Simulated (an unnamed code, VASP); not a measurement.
# Two plane-wave programs on MgReSe3

```
Mg Re Se
1.0
     4.95016    0.00000    0.00000
     0.00000    4.95016    0.00000
     0.00000    0.00000    4.95016
Mg Re Se
1 1 3
Direct
  0.50000 0.50000 0.50000
  0.00000 0.00000 0.00000
  0.00000 0.50000 0.50000
  0.50000 0.00000 0.50000
  0.50000 0.50000 0.00000
```

Alike in both runs: functional PBE; k mesh 4 × 4 × 4; occupations gaussian, width 0.1 eV; collinear spin.

The unnamed code relaxed the structure, and its values are those at the end. VASP's run is a single point on that final structure, the one shown.

|  | VASP | unnamed code |
| --- | --- | --- |
| version | VASP 6.6.1 | unnamed code |
| potentials or method | VASP PAW PBE potentials, release 64 (Mg, Re, Se) | scalar-relativistic, plane waves, PAW |
| plane-wave cutoff (eV) | 520 | 420 |
| valence electrons in the cell | 27 | 73 |

The unnamed code gave:

| Item | Value |
| --- | --- |
| gap on the k mesh at the Fermi level (eV) | none |
| pressure (GPa) | 0.0 |
| net moment per atom (μB) | 0.64 |
| size of the moment on the site where the two differ most (μB) | 4.04 |

Q: What did VASP give for the same quantities?

A: gap on the k mesh at the Fermi level (eV): none; pressure (GPa): 0.0; net moment per atom (μB): 0.64; size of the moment on the site where the two differ most (μB): 3.85.

Site moments also hang on the region over which each program counts them. A gap of «none» marks a metal or a gap that the smearing closes. VASP's potentials hold 27 valence electrons a cell and the unnamed code's 73, so a difference there can come from the potentials and not from the codes.

Spin-orbit coupling is off throughout.

Cost of the runs:

|  | unnamed code | VASP |
| --- | --- | --- |
| wall time | 37 s | not given |
| run on | 1 thread | 1 core |
| processor | Arm Neoverse V2 | Intel Xeon 6975P-C (Granite Rapids) |
| launch command | `dft run input.yaml --threads 1 --pin off --max-ram 2560MiB --backend cpu --events-out ev --progress --plain --runs-dir out` | `mpirun -np 1 vasp_std > vasp.out` |

Each run was timed once on a shared host, so it is rough. The unnamed code's time covers its whole relaxation, of 5 steps. The unnamed code was a development build.
